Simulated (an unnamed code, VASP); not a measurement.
## Two plane-wave programs on SnO

INCAR

```
SYSTEM = SnO
ALGO = Normal
EDIFF = 1E-7
ENCUT = 520
GGA = CA
ISIF = 2
ISMEAR = 0
LASPH = .True.
LCHARG = .False.
LREAL = .False.
LWAVE = .False.
NBANDS = 28
NELM = 80
PREC = Accurate
SIGMA = 0.05
```

Contents of KPOINTS:

```
k-points
0
Gamma
  8 6 6
  0 0 0
```

File POSCAR:

```
SnO
1.0
    3.3550050000      0.0000000000      0.0000000000
    0.0000000000      5.6741040000      0.0000000000
    0.0000000000      0.0000000000      4.2219700000
Sn O
2 2
Direct
   -0.0948427950      0.1758300047      0.5664366572
    0.5000000000      0.7680910000      0.0131440000
    0.0000000000      0.8912500000      0.7368570000
    0.5000000000      0.1087500000      0.2368570000
```

Input for the unnamed code:

```yaml
crystal:
  lattice:
    - [3.355005, 0.0, 0.0]
    - [0.0, 5.674104, 0.0]
    - [0.0, 0.0, 4.22197]
  atoms:
    - { symbol: Sn, position: [-0.094842795, 0.1758300047, 0.5664366572] }
    - { symbol: Sn, position: [0.5, 0.768091, 0.013144] }
    - { symbol: O, position: [0.0, 0.89125, 0.736857] }
    - { symbol: O, position: [0.5, 0.10875, 0.236857] }
basis:
  ecutwfc: 420
kpoints:
  mp_grid: { grid: [8, 6, 6] }
hamiltonian:
  xc: lda
scf:
  occupations: { method: gaussian, width: 0.05 }
output:
  forces: true
  stress: true
  eigenvalues: true
```

Alike in both runs: task single point; functional LDA; k mesh 8 × 6 × 6; occupations gaussian, width 0.05 eV; no spin polarisation.

```csv
,VASP,unnamed code
version,VASP 6.6.1,unnamed code
potentials or method,"VASP PAW LDA potentials, release 64 (Sn_d, O)","scalar-relativistic, plane waves, PAW"
plane-wave cutoff (eV),520,420
valence electrons in the cell,40,40
```

```csv
,VASP,unnamed code,unnamed code less VASP
gap on the k mesh at the Fermi level (eV),1.35,1.38,+0.029
least direct gap on the mesh (eV),1.57,1.59,+0.019
pressure (GPa),8.0,7.8,-0.23
"traceless stress, the component that is largest in VASP (GPa)",10.93,10.99,+0.054
rms of the force components (eV/Å),2.935,2.936,+0.0015
```

LDA's correlation is that of Perdew and Zunger in VASP and of Perdew and Wang (1992) in the unnamed code. Atom by atom the forces differ by 0.052 eV/Å (rms over components).

Run times:

- unnamed code: 25 s of wall time on 1 thread of an Arm Neoverse V1, started by `dft run input.yaml --threads 1 --pin off --max-ram 2560MiB --backend cpu --events-out ev --progress --plain --runs-dir out`.

Each time is that of a single run on a host shared with other jobs, which can slow it. A time includes anything else that the run computed. The unnamed code was a development build.
